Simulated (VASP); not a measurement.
Here is a VASP 6.6.1 calculation.

Contents of POSCAR:

```
Si6H4C
1.0
    7.6805938572      0.0000000000      0.0000000000
    0.0000000000      3.8402969286      0.0000000000
    0.0000000000      0.0000000000     22.8087500000
Si H C
12 8 2
Direct
    0.0966154886      0.0020579742      0.6578488401
    0.4033845114     -0.0020579742      0.6578488401
    0.0084756826      0.5006198481      0.6074539475
    0.4915243174      0.4993801519      0.6074539475
    0.2500000000      0.5000000000      0.5430952640
    0.7500000000      0.5000000000      0.5512828289
    0.2500000000      0.0000000000      0.4847870354
    0.7500000000      0.0000000000      0.4901898525
   -0.0031373625     -0.0001656182      0.4278170193
    0.5031373625      0.0001656182      0.4278170193
    0.0000000000      0.5000000000      0.3691565737
    0.5000000000      0.5000000000      0.3691565737
   -0.1510299882      0.5000000000      0.3288211761
    0.1510299882      0.5000000000      0.3288211761
    0.3489700118      0.5000000000      0.3288211761
    0.6510299882      0.5000000000      0.3288211761
    0.1250914496      0.3067728929      0.7535855314
    0.0768380603     -0.1277965923      0.7707920676
    0.4231619397      0.1277965923      0.7707920676
    0.3749085504     -0.3067728929      0.7535855314
    0.1504074406      0.0376647177      0.7408062792
    0.3495925594     -0.0376647177      0.7408062792
```

The input INCAR.step1:

```
PREC     = Accurate       # precision mode
ENCUT    = 520            # plane-wave cutoff, eV
ISMEAR   = 0              # smearing method
SIGMA    = 0.05           # smearing width, eV
LREAL    = Auto         
LASPH    = True           # aspherical terms in the spheres
NELM     = 100            # most SCF steps
LDIPOL   = True         
IDIPOL   = 3            
DIPOL    = 0.5 0.5 0.547
NBANDS   = 49             # bands
GGA      = PE             # functional
ALGO     = Normal         # electronic algorithm
EDIFF    = 1E-4           # SCF threshold, eV
LWAVE    = True           # write WAVECAR
LCHARG   = False          # write CHGCAR
```

INCAR.step2

```
PREC     = Accurate       # precision mode
ENCUT    = 520            # plane-wave cutoff, eV
EDIFF    = 1E-6           # SCF threshold, eV
ISMEAR   = 0              # smearing method
SIGMA    = 0.05           # smearing width, eV
LREAL    = Auto         
LASPH    = True           # aspherical terms in the spheres
NELM     = 100            # most SCF steps
ALGO     = Normal         # electronic algorithm
ISIF     = 2              # what is computed and relaxed
LWAVE    = False          # write WAVECAR
LCHARG   = False          # write CHGCAR
LDIPOL   = True         
IDIPOL   = 3            
DIPOL    = 0.5 0.5 0.547
METAGGA  = R2SCAN         # meta-GGA
LMIXTAU  = True         
NBANDS   = 49             # bands
ISTART   = 1
```

The input KPOINTS:

```
regular mesh
0
Gamma
  3 6 1
```

Potentials or basis: VASP PAW PBE potentials, release 64 (Si, H, C).

Launch:

```sh
$ cat potpaw_PBE.64/Si/POTCAR potpaw_PBE.64/H/POTCAR potpaw_PBE.64/C/POTCAR > POTCAR
$ cp INCAR.step1 INCAR
$ mpirun -np 1 vasp_std > vasp.out
$ cp INCAR.step2 INCAR
$ mpirun -np 1 vasp_std > vasp.out
```

Problem. Estimate the band gap on the k mesh.

Solution. 1.56 eV, indirect (least direct gap 1.62 eV).

Problem. Predict the largest force.

Solution. 0.342 eV/Å.

Forces on the atoms (eV/Å):
```
Si   0.002  0.002 -0.015
Si  -0.002 -0.002 -0.015
Si   0.007  0.001  0.000
Si  -0.007 -0.001  0.000
Si   0.000  0.000 -0.009
Si   0.000  0.000  0.006
Si   0.000  0.000  0.005
Si   0.000  0.000  0.001
Si  -0.002  0.000 -0.001
Si   0.002  0.000 -0.001
Si  -0.225 -0.006 -0.241
Si   0.225  0.006 -0.241
H    0.321 -0.001  0.097
H   -0.299 -0.001  0.166
H    0.299  0.001  0.166
H   -0.321  0.001  0.097
H   -0.013  0.062  0.017
H   -0.033 -0.036  0.039
H    0.033  0.036  0.039
H    0.013 -0.062  0.017
C    0.001 -0.024 -0.063
C   -0.001  0.024 -0.063
```

Caveat: the PAW data sets were made with another functional, which shifts forces and pressure a little.

Run time: the r2SCAN single point behind this (22 atoms in its input) needed 34 min of wall time on one MPI rank of AMD EPYC 9R45 (Zen 5). The host was shared with other jobs.
